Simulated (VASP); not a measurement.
Input of a VASP 6.6.1 run:

The input POSCAR:

```
Bi
1.0
    2.2665342131      1.3085841380      4.1273777973
   -2.2665342131      1.3085841380      4.1273777973
    0.0000000000     -2.6171682761      4.1273777972
Bi
2
Direct
    0.2315718056      0.2315718056      0.2315718056
    0.7684281944      0.7684281944      0.7684281944
```

INCAR.step1

```
SYSTEM = Bi
PREC = Accurate
ENCUT = 520
ISMEAR = 0
SIGMA = 0.1
LREAL = .False.
LASPH = .True.
NELM = 60
NBANDS = 22
GGA = PE
ALGO = Normal
EDIFF = 1E-4
LWAVE = .True.
LCHARG = .False.
```

The input INCAR.step2:

```
SYSTEM = Bi
PREC = Accurate
ENCUT = 520
EDIFF = 1E-6
ISMEAR = 0
SIGMA = 0.1
LREAL = .False.
LASPH = .True.
NELM = 60
ALGO = Normal
ISIF = 2
LWAVE = .False.
LCHARG = .False.
METAGGA = R2SCAN
LMIXTAU = .True.
NBANDS = 22
ISTART = 1
```

File KPOINTS:

```
Automatic mesh
0
Gamma
  12 12 12
  0 0 0
```

Potentials or basis: VASP PAW PBE potentials, release 64 (Bi_d).

The run is started by

```bash
$ cat potpaw_PBE.64/Bi_d/POTCAR > POTCAR
$ cp INCAR.step1 INCAR
$ mpirun -np 1 vasp_std > vasp.out
$ cp INCAR.step2 INCAR
$ mpirun -np 1 vasp_std > vasp.out
```

Q: What does it give for the band gap on the k mesh?

A: Zero (bands 15 and 16 overlap by 0.10 eV).

Q: What does it give for the pressure?

A: 0.0 GPa.

Q: Predict the largest force.

A: 0.009 eV/Å.

Forces in eV/Å, atoms in the order of the input:
```
Bi   0.000  0.000  0.009
Bi   0.000  0.000 -0.009
```

Caveat: the PAW data sets were made with another functional, which shifts forces and pressure a little; spin-orbit coupling is left out, which moves the levels of the heavy elements.

Timing: the r2SCAN single point behind this (2 atoms in its input) needed 9.6 min on one MPI rank of Intel Xeon Platinum 8488C (Sapphire Rapids). The host was shared, so the time is rough.
